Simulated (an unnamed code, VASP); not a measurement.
**Br in VASP and in the unnamed code**

Contents of INCAR:

```
PREC = Accurate
ENCUT = 520
EDIFF = 1E-6
ISMEAR = 0
SIGMA = 0.15
LREAL = F
LASPH = T
NELM = 80
ALGO = Fast
ISIF = 2
LWAVE = F
LCHARG = F
GGA = PE
IVDW = 12
NBANDS = 10
```

File KPOINTS:

```
Automatic mesh
0
Gamma
  22 22 22
```

Contents of POSCAR:

```
Br
1.0
   -1.4216501623      1.4216501623      3.7237500000
    1.4216501623     -1.4216501623      3.7237500000
    1.4216501623      1.4216501623     -3.7237500000
Br
1
Direct
    0.0000000000      0.0000000000      0.0000000000
```

Input for the unnamed code:

```yaml
crystal:
  lattice:
    - [-1.4216501623, 1.4216501623, 3.72375]
    - [1.4216501623, -1.4216501623, 3.72375]
    - [1.4216501623, 1.4216501623, -3.72375]
  atoms:
    - { symbol: Br, position: [0.0, 0.0, 0.0] }
basis:
  ecutwfc: 420
kpoints:
  mp_grid: { grid: [22, 22, 22] }
hamiltonian:
  xc: pbe
  dispersion: d3bj
scf:
  occupations: { method: gaussian, width: 0.15 }
output:
  forces: true
  stress: true
  eigenvalues: true
```

Alike in both runs: task single point; functional PBE; dispersion D3(BJ); k mesh 22 × 22 × 22; occupations gaussian, width 0.15 eV; no spin polarisation.

```csv
,VASP,unnamed code
version,VASP 6.6.1,unnamed code
potentials or method,"VASP PAW PBE potentials, release 64 (Br)","scalar-relativistic, plane waves, PAW"
plane-wave cutoff (eV),520,420
valence electrons in the cell,7,7
```

```csv
,VASP,unnamed code,unnamed code less VASP
gap on the k mesh at the Fermi level (eV),none,none,-
pressure (GPa),-0.2,-0.2,-0.01
"traceless stress, the component that is largest in VASP (GPa)",-0.43,-0.43,+0.007
```

A gap of «none» marks a metal or a gap that the smearing closes.

Run times:

|  | VASP | unnamed code |
| --- | --- | --- |
| wall time | not given | 5.7 s |
| run on | 1 core | 1 thread |
| processor | virtual AMD Turin | Intel Xeon 6975P-C (Granite Rapids) |
| launch command | `mpirun -np 1 vasp_std > vasp.out` | `dft run input.yaml --threads 1 --pin off --max-ram 2048MiB --backend cpu --events-out ev --progress --plain --runs-dir out` |

Each run was timed once on a host shared with other jobs, which can slow it. A run may also have computed things that aren't shown. The unnamed code was a development build.
